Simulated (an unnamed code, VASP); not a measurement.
# TiO2 in VASP and in the unnamed code

```
Ti O
1.0
     5.14500    0.00000    0.00000
     0.00000    9.18500    0.00000
     0.00000    0.00000    5.44700
Ti O
8 16
Direct
  0.13860 0.12899 0.90558
  0.63860 0.37101 0.09442
  0.86140 0.62899 0.59442
  0.36140 0.87101 0.40558
  0.86140 0.87101 0.09442
  0.36140 0.62899 0.90558
  0.13860 0.37101 0.40558
  0.63860 0.12899 0.59442
  0.46460 0.22990 0.89125
  0.96460 0.27010 0.10875
  0.53540 0.72990 0.60875
  0.03540 0.77010 0.39125
  0.53540 0.77010 0.10875
  0.03540 0.72990 0.89125
  0.46460 0.27010 0.39125
  0.96460 0.22990 0.60875
  0.81605 0.00977 0.85064
  0.31605 0.49023 0.14936
  0.18395 0.50977 0.64936
  0.68395 0.99023 0.35064
  0.18395 0.99023 0.14936
  0.68395 0.50977 0.85064
  0.81605 0.49023 0.35064
  0.31605 0.00977 0.64936
```

Alike in both runs: task electric field gradients; functional r2SCAN; k mesh 5 × 3 × 4; occupations fermi-dirac, width 0.02 eV; no spin polarisation.

```csv
,VASP,unnamed code
version,VASP 6.6.1,unnamed code
potentials or method,"VASP PAW PBE potentials, release 64 (Ti_sv, O)","plane-wave PAW, scalar-relativistic"
plane-wave cutoff (eV),520,500
valence electrons in the cell,192,192
```

```tsv
	VASP	unnamed code	unnamed code less VASP
gap on the k mesh at the Fermi level (eV)	2.76	2.74	-0.019
pressure (GPa)	1.0	-0.2	-1.22
traceless stress, the component that is largest in VASP (GPa)	-0.48	-0.45	+0.029
rms of the force components (eV/Å)	0.050	0.037	-0.0133
size of Vzz on the site where it differs most (V/Å²)	19.7	21.3	+1.56
```

VASP's potentials were made for PBE, not for r2SCAN. Atom by atom the forces differ by 0.045 eV/Å (rms over components).

How long it took:

|  | VASP | unnamed code |
| --- | --- | --- |
| wall time | not given | 41 s |
| run on | 4 cores (one MPI rank each) | 1 thread |
| processor | virtual AMD Turin | AMD EPYC 9R45 (Zen 5) |
| launch command | `mpirun -np 4 vasp_std > vasp.out` | `dft run input.yaml --threads 1 --pin off --max-ram 3072MiB --backend cpu --events-out ev --progress --plain --runs-dir out` |

Each run was timed once on a shared host, so it is rough. A run may also have computed things that aren't shown. The unnamed code was a development build.
